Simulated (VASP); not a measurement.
# BAs (F-43m) in VASP: further runs

The runs below take BAs through single point, with LDA.

Program: VASP 6.6.1. These are calculated values, not measurements. Logs are shortened: lines on timing, memory, paths and dates and some standing lists are left out, and cuts for length are marked.

**1. The cell of the first run**

The structure is cubic, space group F-43m (No. 216). Conventional cell: a = 4.732 Å, b = 4.732 Å, c = 4.732 Å, α = 90.00°, β = 90.00°, γ = 90.00°. Within 2.7 Å of B (site symmetry -43m) lie 4 As at 2.05 Å. Within 2.7 Å of As (site symmetry -43m) lie 4 B at 2.05 Å.

**2. Single point, LDA**

INCAR reads:

```
SYSTEM = BAs
PREC = Accurate
ENCUT = 500
EDIFF = 1E-6
ISMEAR = 0
SIGMA = 0.02
LREAL = .FALSE.
LASPH = .TRUE.
NELM = 120
ALGO = Normal
ISIF = 2
LWAVE = .FALSE.
LCHARG = .TRUE.
GGA = CA
LELF = .TRUE.
LVHAR = .TRUE.
NBANDS = 11
GGA_COMPAT = .FALSE.
```

KPOINTS reads:

```
Automatic mesh
0
G
  10 10 10
  0 0 0
```

POSCAR reads:

```
BAs
1.0
    0.0000000000      2.3661934198      2.3661934198
    2.3661934198      0.0000000000      2.3661934198
    2.3661934198      2.3661934198      0.0000000000
B As
1 1
Direct
    0.0000000000      0.0000000000      0.0000000000
    0.2500000000      0.2500000000      0.2500000000
```

Potentials or basis: VASP PAW LDA potentials, release 64 (B, As).

The run is started by

```console
cat potpaw_LDA.64/B/POTCAR potpaw_LDA.64/As/POTCAR > POTCAR
mpirun -np 1 vasp_std > vasp.out
```

OUTCAR:

```text
SYSTEM = BAs
   PREC = Accurate
   ENCUT = 500
   EDIFF = 1E-6
   ISMEAR = 0
   LREAL = .FALSE.
   LASPH = .TRUE.
   NELM = 120
   ISIF = 2
   GGA = CA

 ion  position               nearest neighbor table
   1  0.000  0.000  0.000-   2 2.05   2 2.05   2 2.05   2 2.05
   2  0.250  0.250  0.250-   1 2.05   1 2.05   1 2.05   1 2.05

  LATTYP: Found a face centered cubic cell.
 ALAT       =     4.7323868396

  Lattice vectors:

 A1 = (   0.0000000000,   2.3661934198,   2.3661934198)
 A2 = (   2.3661934198,   0.0000000000,   2.3661934198)
 A3 = (   2.3661934198,   2.3661934198,   0.0000000000)

Analysis of symmetry for initial positions (statically):
=====================================================================
 Subroutine PRICEL returns:
 Original cell was already a primitive cell.

 Routine SETGRP: Setting up the symmetry group for a
 face centered cubic supercell.

 Subroutine GETGRP returns: Found 24 space group operations
 (whereof 24 operations were pure point group operations)
 out of a pool of 48 trial point group operations.

The static configuration has the point symmetry T_d .

Analysis of symmetry for dynamics (positions and initial velocities):
=====================================================================
 Subroutine PRICEL returns:
 Original cell was already a primitive cell.

 Routine SETGRP: Setting up the symmetry group for a
 face centered cubic supercell.

 Subroutine GETGRP returns: Found 24 space group operations
 (whereof 24 operations were pure point group operations)
 out of a pool of 48 trial point group operations.

The dynamic configuration has the point symmetry T_d .

 Subroutine INISYM returns: Found 24 space group operations
 (whereof 24 operations are pure point group operations),
 and found     1 'primitive' translations

----------------------------------------------------------------------------------------

                                     Primitive cell

  volume of cell :      26.4960

  direct lattice vectors                    reciprocal lattice vectors
     0.000000000  2.366193420  2.366193420    -0.211309860  0.211309860  0.211309860
     2.366193420  0.000000000  2.366193420     0.211309860 -0.211309860  0.211309860
     2.366193420  2.366193420  0.000000000     0.211309860  0.211309860 -0.211309860

  length of vectors
     3.346302825  3.346302825  3.346302825     0.365999413  0.365999413  0.365999413

  position of ions in fractional coordinates (direct lattice)
     0.000000000  0.000000000  0.000000000
     0.250000000  0.250000000  0.250000000

  ion indices of the primitive-cell ions
   primitive index   ion index
                 1           1
                 2           2

----------------------------------------------------------------------------------------

 KPOINTS: Automatic mesh

Automatic generation of k-mesh.
 Grid dimensions read from file:
 generate k-points for:   10   10   10

 Generating k-lattice:

  Cartesian coordinates                     Fractional coordinates (reciprocal lattice)
    -0.021130986  0.021130986  0.021130986     0.100000000  0.000000000  0.000000000
     0.021130986 -0.021130986  0.021130986     0.000000000  0.100000000  0.000000000
     0.021130986  0.021130986 -0.021130986     0.000000000  0.000000000  0.100000000

  Length of vectors
     0.036599941  0.036599941  0.036599941

  Shift w.r.t. Gamma in fractional coordinates (k-lattice)
     0.000000000  0.000000000  0.000000000

 Subroutine IBZKPT returns following result:
 ===========================================

 Found     47 irreducible k-points:

 Following reciprocal coordinates:
            Coordinates               Weight
  0.000000  0.000000  0.000000      1.000000
  0.100000  0.000000  0.000000      8.000000
  0.200000  0.000000  0.000000      8.000000
  0.300000  0.000000  0.000000      8.000000
  0.400000  0.000000  0.000000      8.000000
  0.500000  0.000000  0.000000      4.000000
[... 16 lines left out ...]
  0.300000  0.300000  0.000000      6.000000
  0.400000  0.300000  0.000000     24.000000
 [... further k-points ...]
   k-points           NKPTS =     47   k-points in BZ     NKDIM =     47   number of bands    NBANDS=     11
   number of dos      NEDOS =    301   number of ions     NIONS =      2
   total plane-waves  NPLWV =  13824
   dimension x,y,z NGX =    24 NGY =   24 NGZ =   24
   dimension x,y,z NGXF=    48 NGYF=   48 NGZF=   48
   ions per type =               1   1
   NGX,Y,Z   is equivalent  to a cutoff of  11.92, 11.92, 11.92 a.u.
   NGXF,Y,Z  is equivalent  to a cutoff of  23.85, 23.85, 23.85 a.u.
 SYSTEM =  BAs
   PREC   = accura    normal or accurate (medium, high low for compatibility)
   ISTART =      0    job   : 0-new  1-cont  2-samecut
   ICHARG =      2    charge: 1-file 2-atom 10-const
   ISPIN  =      1    spin polarized calculation?
   LNONCOLLINEAR =      F non collinear calculations
   LSORBIT =      F    spin-orbit coupling
   LASPH  =      T    aspherical Exc in radial PAW
   ENCUT  =  500.0 eV  36.75 Ry    6.06 a.u.   6.10  6.10  6.10*2*pi/ulx,y,z
   NELM   =    120;   NELMIN=  2; NELMDL= -5     # of ELM steps
   EDIFF  = 0.1E-05   stopping-criterion for ELM
   LREAL  =      F    real-space projection
   EDIFFG = 0.1E-04   stopping-criterion for IOM
   NSW    =      0    number of steps for IOM
   IBRION =     -1    ionic relax: 0-MD 1-quasi-New 2-CG
   NFREE  =      0    steps in history (QN), initial steepest desc. (CG)
   ISIF   =      2    stress and relaxation
   ISYM   =      2    0-nonsym 1-usesym 2-fastsym
   POTIM  = 0.5000    time-step for ionic-motion
   TEBEG  =    0.0;   TEEND  =   0.0 temperature during run
   PSTRESS=    0.0 pullay stress
   NELECT =       8.0000    total number of electrons
   NUPDOWN=      -1.0000    fix difference up-down
   EMIN   =  10.00;   EMAX   =-10.00  energy-range for DOS
   EFERMI =   0.00;   METHOD = LEGACY
   ISMEAR =     0;   SIGMA  =   0.02  broadening in eV -4-tet -1-fermi 0-gaus
   EFERMI_NEDOS =   21; number of points for ismear=-14 and -15
   IALGO  =     38    algorithm
   IMIX   =      4    mixing-type and parameters
     AMIX     =   0.40;   BMIX     =  1.00
     AMIX_MAG =   1.60;   BMIX_MAG =  1.00
  volume/ion in A,a.u.               =      13.25        89.40
  Fermi-wavevector in a.u.,A,eV,Ry     =   1.098275  2.075440 16.411468  1.206209
  Thomas-Fermi vector in A             =   2.234650
   LORBIT       =      0    0 simple, 1 ext, 2 COOP (PROOUT), +10 PAW based schemes
   GGA     = CA    functional components
   LHFCALC =     F    Hartree Fock is set to
   AEXX    =    0.0000 exact exchange contribution
   IVDW    =     0    specifies the selected vdW correction
   LEPSILON=     F    determine dielectric tensor
   LRPA    =     F    only Hartree local field effects (RPA)
 non-spin polarized calculation
 Gauss-broadening in eV      SIGMA  =   0.02
  energy-cutoff  :      500.00
  volume of cell :       26.50
 maximum number of plane-waves:       692
   NGX = 13   NGY = 13   NGZ = 13

 number of electron       8.0000001 magnetization

 Free energy of the ion-electron system (eV)
  ---------------------------------------------------
  ext. energy  EPLUGINS =         0.00000000
  ---------------------------------------------------
  free energy    TOTEN  =       -12.92572164 eV

  energy without entropy =      -12.92572164  energy(sigma->0) =      -12.92572164

 E-fermi :   6.5657     XC(G=0): -10.9016

 val. band max:        6.4784425439   @ k =   0.0000   0.0000   0.0000
 cond. band min:       7.5752865495   @ k =   0.4000   0.4000   0.0000
 fundamental gap:      1.0968440056
 Fermi energy:         6.5656686779

 k-point     1 :       0.0000    0.0000    0.0000
  band No.  band energies     occupation
      1      -9.1563      2.00000
      2       6.4784      2.00000
      3       6.4784      2.00000
      4       6.4784      2.00000
      5       9.7644      0.00000
      6       9.7644      0.00000
      7       9.7644      0.00000
      8      11.5333      0.00000
      9      15.9780      0.00000
     10      19.6291      0.00000
     11      19.6291      0.00000

 k-point     2 :       0.1000    0.0000    0.0000
  band No.  band energies     occupation
      1      -8.9884      2.00000
      2       5.0730      2.00000
      3       6.1671      2.00000
      4       6.1671      2.00000
      5       9.9609      0.00000
      6      10.1724      0.00000
      7      10.1724      0.00000
      8      12.3321      0.00000
      9      16.6424      0.00000
     10      18.4619      0.00000
     11      18.4619      0.00000

 k-point     3 :       0.2000    0.0000    0.0000
  band No.  band energies     occupation
      1      -8.4925      2.00000
      2       2.6686      2.00000
      3       5.5775      2.00000
      4       5.5775      2.00000
      5       9.8033      0.00000
      6      10.9011      0.00000
      7      10.9011      0.00000
      8      13.8334      0.00000
      9      17.6635      0.00000
     10      17.7143      0.00000
     11      17.7143      0.00000

 k-point     4 :       0.3000    0.0000    0.0000
  band No.  band energies     occupation
      1      -7.7044      2.00000
      2       0.3289      2.00000
      3       5.0582      2.00000
      4       5.0582      2.00000
      5       9.5609      0.00000
      6      11.2960      0.00000
      7      11.2960      0.00000
      8      14.9542      0.00000
      9      17.8206      0.00000
     10      18.1756      0.00000
     11      18.1756      0.00000

 k-point     5 :       0.4000    0.0000    0.0000
  band No.  band energies     occupation
      1      -6.7562      2.00000
      2      -1.5947      2.00000
      3       4.7258      2.00000
      4       4.7258      2.00000
      5       9.3955      0.00000
      6      11.3068      0.00000
      7      11.3068      0.00000
      8      15.2500      0.00000
      9      18.5539      0.00000
     10      19.7317      0.00000
     11      19.7317      0.00000
[... 211 lines left out ...]
 k-point    21 :      -0.3000    0.2000    0.0000
  band No.  band energies     occupation
      1      -6.5414      2.00000
      2      -0.6532      2.00000
      3       1.7466      2.00000
      4       4.4723      2.00000
      5      10.0320      0.00000
      6      12.4650      0.00000
      7      12.7484      0.00000
      8      14.6776      0.00000
      9      17.2275      0.00000
     10      18.6119      0.00000
     11      21.9139      0.00000

 k-point    22 :      -0.2000    0.2000    0.0000
  band No.  band energies     occupation
      1      -7.4351      2.00000
      2       0.9639      2.00000
      3       2.2882      2.00000
      4       5.1537      2.00000
      5      10.4835      0.00000
      6      11.6381      0.00000
      7      12.5424      0.00000
      8      13.5550      0.00000
      9      16.3981      0.00000
     10      19.1070      0.00000
     11      20.8104      0.00000

 k-point    23 :       0.3000    0.3000    0.0000
  band No.  band energies     occupation
      1      -7.1961      2.00000
      2       1.2771      2.00000
      3       3.1971      2.00000
      4       3.1971      2.00000
      5       7.8087      0.00000
      6      10.0901      0.00000
      7      15.0358      0.00000
      8      15.0358      0.00000
      9      17.6339      0.00000
     10      21.6570      0.00000
     11      21.8076      0.00000

 k-point    24 :       0.4000    0.3000    0.0000
  band No.  band energies     occupation
      1      -6.4501      2.00000
      2       0.0038      2.00000
      3       2.3853      2.00000
      4       2.8932      2.00000
      5       8.1121      0.00000
      6       9.8234      0.00000
      7      15.4392      0.00000
      8      15.6535      0.00000
      9      18.6207      0.00000
     10      22.4801      0.00000
     11      22.5710      0.00000

 [... further k-points ...]

------------------------ aborting loop because EDIFF is reached ----------------------------------------

  FORCE on cell =-STRESS in cart. coord.  units (eV):
  Direction    XX          YY          ZZ          XY          YZ          ZX
  --------------------------------------------------------------------------------------
  -------------------------------------------------------------------------------------
  Total        0.1556261      0.1556261      0.1556261     -0.0000000     -0.0000000     -0.0000000
  in kB        9.4104926      9.4104926      9.4104926     -0.0000000     -0.0000000     -0.0000000
  external PRESSURE =       9.4104926 kB  Pullay stress =       0.0000000 kB

 VOLUME and BASIS-vectors are now :
 -----------------------------------------------------------------------------
  energy-cutoff  :      500.00
  volume of cell :       26.50
      direct lattice vectors                 reciprocal lattice vectors
     0.000000000  2.366193420  2.366193420    -0.211309860  0.211309860  0.211309860
     2.366193420  0.000000000  2.366193420     0.211309860 -0.211309860  0.211309860
     2.366193420  2.366193420  0.000000000     0.211309860  0.211309860 -0.211309860

 POSITION                                       TOTAL-FORCE (eV/Angst)
 -----------------------------------------------------------------------------------
      0.00000      0.00000      0.00000         0.000000      0.000000      0.000000
      1.18310      1.18310      1.18310        -0.000000     -0.000000     -0.000000
 -----------------------------------------------------------------------------------
    total drift:                                0.000000      0.000000      0.000000

  FREE ENERGIE OF THE ION-ELECTRON SYSTEM (eV)
  ---------------------------------------------------
  free  energy   TOTEN  =       -12.9257216379 eV

  energy  without entropy=      -12.9257216379  energy(sigma->0) =      -12.92572164
```

Run time: 11 s. Hardware: 1 thread of Intel Xeon (Emerald Rapids), shared host; peak memory 0.13 GiB.

What came out:

```yaml
Free_energy: -12.9257 eV
Pressure: 0.9 GPa
Band_gap_on_the_k_mesh: 1.10 eV (least direct gap 3.29 eV)
```

A k mesh can miss the band edges. Expect the measured gap to be larger: semilocal functionals such as LDA lack the derivative discontinuity.

**3. Single point, LDA**

INCAR reads:

```
SYSTEM = BAs
PREC     = Accurate       ! precision mode
ENCUT    = 500            ! plane-wave cutoff, eV
EDIFF    = 1E-6           ! SCF threshold, eV
ISMEAR   = 0              ! smearing method
SIGMA    = 0.01           ! smearing width, eV
LREAL    = .False.        ! projectors in reciprocal space
LASPH    = .True.         ! aspherical terms in the spheres
NELM     = 120            ! most SCF steps
ALGO     = Normal         ! electronic algorithm
ISIF     = 2              ! what is computed and relaxed
LWAVE    = .False.        ! write WAVECAR
LCHARG   = .False.        ! write CHGCAR
NBANDS   = 11             ! bands
GGA_COMPAT= .False.
```

KPOINTS reads:

```
Automatic mesh
0
Gamma
  12 12 12
  0 0 0
```

POSCAR reads:

```
BAs
1.0
    0.0000000000      2.3661193400      2.3661193400
    2.3661193400      0.0000000000      2.3661193400
    2.3661193400      2.3661193400      0.0000000000
B As
1 1
Direct
    0.0000000000      0.0000000000      0.0000000000
    0.2500000000      0.2500000000      0.2500000000
```

Potentials or basis: VASP PAW LDA potentials, release 64 (B, As).

The run is started by

```console
cat potpaw_LDA.64/B/POTCAR potpaw_LDA.64/As/POTCAR > POTCAR
mpirun -np 1 vasp_std > vasp.out
```

Run time: 13 s. Hardware: 1 thread of Intel Xeon 8481C, shared host; peak memory 0.14 GiB.

It converged, with:

| Quantity | Value |
| --- | --- |
| Free energy | -12.9260 eV |
| Pressure | 1.0 GPa |
| Band gap on the k mesh | 1.10 eV (least direct gap 3.29 eV) |

Levels at points of the mesh, in eV from the valence-band top:
```csv
k point,band 1,band 2,band 3,band 4,band 5,band 6,band 7,band 8
"(0.00, 0.00, 0.00)",-15.64,0.00,0.00,0.00,3.29,3.29,3.29,5.06
"(0.50, 0.00, 0.00)",-12.68,-8.96,-1.87,-1.87,2.86,4.78,4.78,8.75
"(0.50, 0.50, 0.00)",-11.35,-8.59,-4.20,-4.20,1.32,1.38,11.50,11.50
```
